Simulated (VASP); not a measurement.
The system is HgH2.

```
Hg H
1.0
     3.70772    0.00000    0.00000
     0.00000    3.70772    0.00000
     0.00000    0.00000    3.28271
Hg H
1 2
Cartesian
  1.8539 1.8539 1.6414
  1.8539 0.0000 1.6414
  0.0000 1.8539 1.6414
```

The cell was generated, and may not be a known phase.

* Program: VASP 6.6.1
* Task: relaxation of cell and atoms
* Functional: PBE
* Potentials or basis: VASP PAW PBE potentials, release 64 (Hg, H)
* Cutoff: 500 eV
* k mesh: 6 × 6 × 6
* Occupations: gaussian, width 0.1 eV
* Spin: no spin polarisation

At the start: pressure 0.8 GPa; volume 15.04 Å³/atom.

How do energy, volume and symmetry change on relaxing?

Over 5 steps the energy falls by 2.2 meV/atom and the volume is 15.03 Å³/atom (-0.1 %); space group P4/mmm (No. 123, to 0.1 Å) before and after.

Step by step:
```csv
step,energy change (eV),largest force (eV/Å),pressure (GPa),volume (Å³)
1,0.0000,0.0000,0.78,45.13
2,-0.0046,0.0000,-0.10,45.61
3,-0.0048,0.0000,-0.36,45.75
4,-0.0055,0.0000,-0.31,45.56
5,-0.0067,0.0000,-0.15,45.08
```

Final structure:
```yaml
crystal:
  lattice:
    - [3.74046, 0.00000, 0.00000]
    - [0.00000, 3.74046, 0.00000]
    - [0.00000, 0.00000, 3.22175]
  atoms:
    - { symbol: Hg, position: [0.50000, 0.50000, 0.50000] }
    - { symbol: H, position: [0.50000, 0.00000, 0.50000] }
    - { symbol: H, position: [0.00000, 0.50000, 0.50000] }
```

The PBE cell relaxation behind this (3 atoms in its input) took 36 s (wall time) on one MPI rank of Intel Xeon 8481C. The command was `mpirun -np 1 vasp_std > vasp.out`. The host was shared with other jobs.
